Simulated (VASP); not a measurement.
## Mg2SO: single point with r2SCAN

The system is Mg2SO.

```
O S Mg
1.0
     3.62717    0.00000    0.00000
    -1.81359    3.14122    0.00000
     0.00000    0.00000    5.92297
O S Mg
1 1 2
Direct
  0.66667 0.33333 0.99986
  0.33333 0.66667 0.49662
  0.66667 0.33333 0.67017
  0.33333 0.66667 0.08335
```

```
Program             : VASP 6.6.1
Task                : single point
Functional          : r2SCAN
Potentials or basis : VASP PAW PBE potentials, release 64 (O, S, Mg)
Cutoff              : 660 eV
k mesh              : 6 × 6 × 2
Occupations         : gaussian, width 0.01 eV
Spin                : no spin polarisation
```

| Property | Result |
| --- | --- |
| Pressure | -0.4 GPa |
| Largest force | 0.009 eV/Å |
| Band gap on the k mesh | 2.13 eV |

Forces on the atoms (eV/Å):
```
O    0.000  0.000 -0.004
S    0.000  0.000 -0.002
Mg   0.000  0.000 -0.003
Mg   0.000  0.000  0.009
```

Levels at points of the mesh, in eV from the valence-band top:
| k point | band 6 | band 7 | band 8 | band 9 | band 10 | band 11 |
| --- | --- | --- | --- | --- | --- | --- |
| (0.00, 0.00, 0.00) | -1.29 | 0.00 | 0.00 | 2.13 | 6.82 | 9.12 |
| (0.50, 0.00, 0.00) | -2.51 | -1.88 | -0.73 | 5.18 | 5.72 | 6.31 |
| (0.00, 0.00, 0.50) | -2.18 | -0.01 | -0.01 | 4.06 | 6.09 | 7.23 |
| (0.50, 0.00, 0.50) | -2.09 | -1.64 | -0.82 | 4.40 | 5.75 | 6.97 |

Run time: 39 s on 1 thread of Intel(R) Xeon(R) 6975P-C (Granite Rapids), on a shared host, peak memory 0.22 GiB.

Caveat: the k points lie up to 0.53 Å⁻¹ apart; the PAW data sets were made with another functional, which shifts forces and pressure a little.
